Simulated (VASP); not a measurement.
# Si16O (a cell with a defect) in VASP: notebook

The runs below take Si16O (a cell with a defect) through single point, with PBE+D3(BJ).

Program: VASP 6.6.1. These are calculated values, not measurements. Logs are shortened: lines on timing, memory, paths and dates and some standing lists are left out, and cuts for length are marked.

## (1) The cell of the first run

The cell holds a defect, 17 atoms: a = 7.679 Å, b = 7.679 Å, c = 7.679 Å, α = 60.00°, β = 60.00°, γ = 60.00°.

## (2) Single point, PBE+D3(BJ), collinear spin, zero start

INCAR

```
SYSTEM = Si16O
  PREC = Accurate
  ENCUT = 520
  EDIFF = 1E-6
  ISMEAR = -1
  SIGMA = 0.05
  LREAL = Auto
  LASPH = .TRUE.
  NELM = 150
  ALGO = Normal
  ISIF = 2
  LWAVE = .FALSE.
  LCHARG = .TRUE.
  ISPIN = 2
  MAGMOM = 0 0 0 0 0 0 0 0 0 0 0 0 0 0 0 0 0
  LORBIT = 11
  GGA = PE
  IVDW = 12
  LELF = .TRUE.
  LVHAR = .TRUE.
  NBANDS = 53
```

KPOINTS

```
regular mesh
0
G
  2 2 2
  0 0 0
```

POSCAR

```
Si16O
1.0
    0.0000000000      5.4300000000      5.4300000000
    5.4300000000      0.0000000000      5.4300000000
    5.4300000000      5.4300000000      0.0000000000
Si O
16 1
Direct
   -0.0081123389     -0.0048342541      0.0296777164
    0.1564640884      0.1284714549      0.1050460405
    0.0117863720     -0.0325782689      0.4755432781
    0.1364272560      0.0700184162      0.6645672192
   -0.0080847145      0.4788950276      0.0323204420
    0.1258379374      0.6307182320      0.1312523020
   -0.0176427256      0.4638489871      0.4939410681
    0.0768324125      0.5952854512      0.6478453039
    0.5185819521      0.0126335175      0.0399447514
    0.6272375691      0.1447329650      0.1740147330
    0.4982228361     -0.0026795580      0.5526611418
    0.6396869245      0.1386924494      0.6518784530
    0.5073204420      0.5193278085     -0.0331583794
    0.6301657459      0.6518416206      0.0779926335
    0.4419429098      0.5267863720      0.4877440147
    0.6179097606      0.6396961326      0.5967495396
    0.8024401473      0.2918508287      0.5970994475
```

Potentials or basis: VASP PAW PBE potentials, release 64 (Si, O).

Command:

```
$ cat potpaw_PBE.64/Si/POTCAR potpaw_PBE.64/O/POTCAR > POTCAR
$ mpirun -np 1 vasp_std > vasp.out
```

OUTCAR:

```text
SYSTEM = Si16O
   PREC = Accurate
   ENCUT = 520
   EDIFF = 1E-6
   ISMEAR = -1
   LREAL = Auto
   LASPH = .TRUE.
   NELM = 150
   ISIF = 2
   ISPIN = 2
   LORBIT = 11
   GGA = PE
   IVDW = 12
 IVDW          = 12

 ion  position               nearest neighbor table
   1  0.992  0.995  0.030-   6 2.29   4 2.31  10 2.31   2 2.37
   2  0.156  0.128  0.105-   5 2.23   9 2.31   3 2.36   1 2.37
   3  0.012  0.967  0.476-   2 2.36   8 2.37  12 2.43  17 2.55   4 2.63
   4  0.136  0.070  0.665-  11 2.30   1 2.31  17 2.41   7 2.50   3 2.63
   5  0.992  0.479  0.032-   2 2.23  14 2.33   6 2.42   8 2.44
   6  0.126  0.631  0.131-   1 2.29   7 2.32  13 2.40   5 2.42
   7  0.982  0.464  0.494-  17 1.99  16 2.31   6 2.32   8 2.39   4 2.50
   8  0.077  0.595  0.648-  15 2.32   3 2.37   7 2.39   5 2.44
   9  0.519  0.013  0.040-   2 2.31  10 2.35  14 2.36  12 2.43
  10  0.627  0.145  0.174-   1 2.31   9 2.35  11 2.38  13 2.43
  11  0.498  0.997  0.553-   4 2.30  16 2.31  10 2.38  12 2.40
  12  0.640  0.139  0.652-  17 1.89  11 2.40   3 2.43   9 2.43  15 2.53
  13  0.507  0.519  0.967-  14 2.30  16 2.32   6 2.40  10 2.43
  14  0.630  0.652  0.078-  13 2.30   5 2.33   9 2.36  15 2.59
  15  0.442  0.527  0.488-   8 2.32  16 2.51  12 2.53  14 2.59
  16  0.618  0.640  0.597-  17 2.31   7 2.31  11 2.31  13 2.32  15 2.51
  17  0.802  0.292  0.597-  12 1.89   7 1.99  16 2.31   4 2.41   3 2.55

  LATTYP: Found a face centered cubic cell.
 ALAT       =    10.8600000000

  Lattice vectors:

 A1 = (   0.0000000000,   5.4300000000,   5.4300000000)
 A2 = (   5.4300000000,   0.0000000000,   5.4300000000)
 A3 = (   5.4300000000,   5.4300000000,   0.0000000000)

Analysis of symmetry for initial positions (statically):
=====================================================================
 Subroutine PRICEL returns:
 Original cell was already a primitive cell.

 Routine SETGRP: Setting up the symmetry group for a
 face centered cubic supercell.

 Subroutine GETGRP returns: Found  1 space group operations
 (whereof  1 operations were pure point group operations)
 out of a pool of 48 trial point group operations.

The static configuration has the point symmetry C_1 .

Analysis of symmetry for dynamics (positions and initial velocities):
=====================================================================
 Subroutine PRICEL returns:
 Original cell was already a primitive cell.

 Routine SETGRP: Setting up the symmetry group for a
 face centered cubic supercell.

 Subroutine GETGRP returns: Found  1 space group operations
 (whereof  1 operations were pure point group operations)
 out of a pool of 48 trial point group operations.

The dynamic configuration has the point symmetry C_1 .

Analysis of structural, dynamic, and magnetic symmetry:
=====================================================================
 Subroutine PRICEL returns:
 Original cell was already a primitive cell.

 Routine SETGRP: Setting up the symmetry group for a
 face centered cubic supercell.

 Subroutine GETGRP returns: Found  1 space group operations
 (whereof  1 operations were pure point group operations)
 out of a pool of 48 trial point group operations.

The overall configuration has the point symmetry C_1 .

 Subroutine INISYM returns: Found  1 space group operations
 (whereof  1 operations are pure point group operations),
 and found     1 'primitive' translations

----------------------------------------------------------------------------------------

                                     Primitive cell

  volume of cell :     320.2060

  direct lattice vectors                    reciprocal lattice vectors
     0.000000000  5.430000000  5.430000000    -0.092081031  0.092081031  0.092081031
     5.430000000  0.000000000  5.430000000     0.092081031 -0.092081031  0.092081031
     5.430000000  5.430000000  0.000000000     0.092081031  0.092081031 -0.092081031

  length of vectors
     7.679179644  7.679179644  7.679179644     0.159489025  0.159489025  0.159489025

  position of ions in fractional coordinates (direct lattice)
[... 57 lines left out ...]
 fundamental gap:      0.1247301967
 Fermi energy:         6.0727924308

 spin component 1

 k-point     1 :       0.0000    0.0000    0.0000
  band No.  band energies     occupation
      1     -13.2250      1.00000
      2      -5.8154      1.00000
      3      -4.1820      1.00000
      4      -3.7513      1.00000
      5      -3.6629      1.00000
      6      -3.3474      1.00000
[... 39 lines left out ...]
     46       8.1832      0.00000
     47       8.5644      0.00000
[... 308 lines left out ...]
      6      -3.9030      1.00000
[... 39 lines left out ...]
     46      10.1143      0.00000
     47      10.1526      0.00000
 Fermi energy:         6.0727924308

 spin component 2

 k-point     1 :       0.0000    0.0000    0.0000
  band No.  band energies     occupation
      1     -13.2250      1.00000
      2      -5.8154      1.00000
      3      -4.1820      1.00000
      4      -3.7513      1.00000
      5      -3.6630      1.00000
      6      -3.3474      1.00000
[... 39 lines left out ...]
     46       8.1832      0.00000
     47       8.5644      0.00000
[... 308 lines left out ...]
      6      -3.9030      1.00000
[... 39 lines left out ...]
     46      10.1143      0.00000
     47      10.1526      0.00000
 [bands above 47 left out]

------------------------ aborting loop because EDIFF is reached ----------------------------------------

 Edisp (eV)   -5.23333

 E8    (eV) :    -2.1495

  FORCE on cell =-STRESS in cart. coord.  units (eV):
  Direction    XX          YY          ZZ          XY          YZ          ZX
  --------------------------------------------------------------------------------------
  -------------------------------------------------------------------------------------
  Total       1.24097    -1.11620    -5.80538    -5.43659    -0.19102    -0.99379
  in kB       6.20930    -5.58502   -29.04771   -27.20242    -0.95579    -4.97250
  external pressure =       -9.47 kB  Pullay stress =        0.00 kB

 VOLUME and BASIS-vectors are now :
 -----------------------------------------------------------------------------
  energy-cutoff  :      520.00
  volume of cell :      320.21
      direct lattice vectors                 reciprocal lattice vectors
     0.000000000  5.430000000  5.430000000    -0.092081031  0.092081031  0.092081031
     5.430000000  0.000000000  5.430000000     0.092081031 -0.092081031  0.092081031
     5.430000000  5.430000000  0.000000000     0.092081031  0.092081031 -0.092081031

 POSITION                                       TOTAL-FORCE (eV/Angst)
 -----------------------------------------------------------------------------------
      5.56490      5.54710     10.78970        -0.006797      0.102403      0.547545
      1.26800      1.42000      1.54720        -0.376565      0.794367     -1.364786
      7.83530      2.64620      5.31710         0.947631      1.186280     -0.143123
      3.98880      4.34940      1.12100        -0.444677     -1.677598      0.015614
      2.77590      5.56160      7.98650         0.612674     -1.171544      1.470155
      4.13750      1.39600      4.10810        -1.040306      0.208151     -0.501794
[... 9 lines left out ...]
      6.71390      6.59560      6.82880        -0.318923     -0.669419     -1.021849
      4.82700      7.59950      5.94200        -0.241896     -0.108790      0.510689
 -----------------------------------------------------------------------------------
    total drift:                                0.003621      0.001369     -0.001660

  FREE ENERGIE OF THE ION-ELECTRON SYSTEM (eV)
  ---------------------------------------------------
  free  energy   TOTEN  =       -93.8765382268 eV

  energy  without entropy=      -93.8469538237  energy(sigma->0) =      -93.86174603

 total charge

# of ion       s       p       d       tot
------------------------------------------
    1        0.745   0.966   0.000   1.712
    2        0.748   0.970   0.000   1.717
    3        0.777   0.847   0.000   1.624
    4        0.775   0.856   0.000   1.631
    5        0.749   0.947   0.000   1.696
    6        0.745   0.937   0.000   1.682
[... 9 lines left out ...]
   16        0.768   0.893   0.000   1.661
   17        1.604   3.353   0.000   4.957
--------------------------------------------------
tot         13.725  17.822   0.000  31.548

 magnetization (x)

# of ion       s       p       d       tot
------------------------------------------
    1       -0.000  -0.000   0.000  -0.000
    2       -0.000  -0.000   0.000  -0.000
    3       -0.000  -0.000   0.000  -0.000
    4        0.000  -0.000   0.000  -0.000
    5       -0.000  -0.000   0.000  -0.000
    6       -0.000  -0.000   0.000  -0.000
[... 9 lines left out ...]
   16        0.000  -0.000   0.000   0.000
   17       -0.000  -0.000   0.000  -0.000
--------------------------------------------------
tot          0.000  -0.000   0.000  -0.000
```

Run time: 5 min. Hardware: 1 thread of Intel Xeon 6975P-C (Granite Rapids), shared host; peak memory 0.71 GiB.

What came out:

```
Free energy                                           : -93.8765 eV
Pressure                                              : -0.9 GPa
Largest force                                         : 2.051 eV/Å
Band gap on the k mesh                                : zero (filled and empty bands overlap)
Net moment                                            : 0.00 μB per cell
Valence electrons inside the program's atomic spheres : Si 1.71, 1.72, 1.62, 1.63, 1.70, 1.68, 1.61, 1.67, 1.58, 1.66 (each value once); O 4.96
Dispersion energy per atom                            : -0.308 eV
```

Forces in eV/Å, atoms in the order of the input:
```
Si  -0.007  0.102  0.548
Si  -0.377  0.794 -1.365
Si   0.948  1.186 -0.143
Si  -0.445 -1.678  0.016
Si   0.613 -1.172  1.470
Si  -1.040  0.208 -0.502
Si  -0.052  0.989 -0.642
Si   0.020  0.101  0.270
Si  -1.154 -0.697  0.306
Si   0.060 -0.696 -0.168
Si   0.126 -0.131  0.794
Si   0.588 -0.003  0.773
Si   0.338  0.145 -0.774
Si   1.446  1.077 -0.977
Si  -0.502  0.551  0.905
Si  -0.319 -0.669 -1.022
O   -0.242 -0.109  0.511
```

Levels at points of the mesh, in eV from the Fermi level:
Spin up:
```
           k point  band 33  band 34  band 35  band 36  band 37  band 38
(0.00, 0.00, 0.00)    -0.20    -0.05     0.00     0.12     0.40     0.58
(0.50, 0.00, 0.00)    -0.63    -0.51    -0.31     0.89     1.15     1.29
(0.00, 0.50, 0.00)    -0.76    -0.39    -0.29     0.46     1.17     1.35
(0.00, 0.00, 0.50)    -0.75    -0.31    -0.24    -0.04     0.85     1.14
(0.50, 0.50, 0.50)    -0.90    -0.62    -0.35     0.55     0.99     1.01
(0.50, 0.50, 0.00)    -1.20    -0.95    -0.83     0.50     1.15     1.28
(0.00, 0.50, 0.50)    -1.24    -0.89    -0.67     0.76     0.98     1.36
(0.50, 0.00, 0.50)    -1.19    -1.05    -0.72     0.71     1.08     1.23
```
Spin down:
```tsv
k point	band 33	band 34	band 35	band 36	band 37	band 38
(0.00, 0.00, 0.00)	-0.20	-0.05	0.00	0.12	0.40	0.58
(0.50, 0.00, 0.00)	-0.63	-0.51	-0.31	0.89	1.15	1.29
(0.00, 0.50, 0.00)	-0.76	-0.39	-0.29	0.46	1.17	1.35
(0.00, 0.00, 0.50)	-0.75	-0.31	-0.24	-0.04	0.85	1.14
(0.50, 0.50, 0.50)	-0.90	-0.62	-0.35	0.55	0.99	1.01
(0.50, 0.50, 0.00)	-1.20	-0.95	-0.83	0.50	1.15	1.28
(0.00, 0.50, 0.50)	-1.24	-0.89	-0.67	0.76	0.98	1.36
(0.50, 0.00, 0.50)	-1.19	-1.05	-0.72	0.71	1.08	1.23
```

Caveat: the k points lie up to 0.50 Å⁻¹ apart.

(Part 1 of 2 ends here.)

The gap in the log of VASP goes by the Fermi energy; the results here count the filled bands.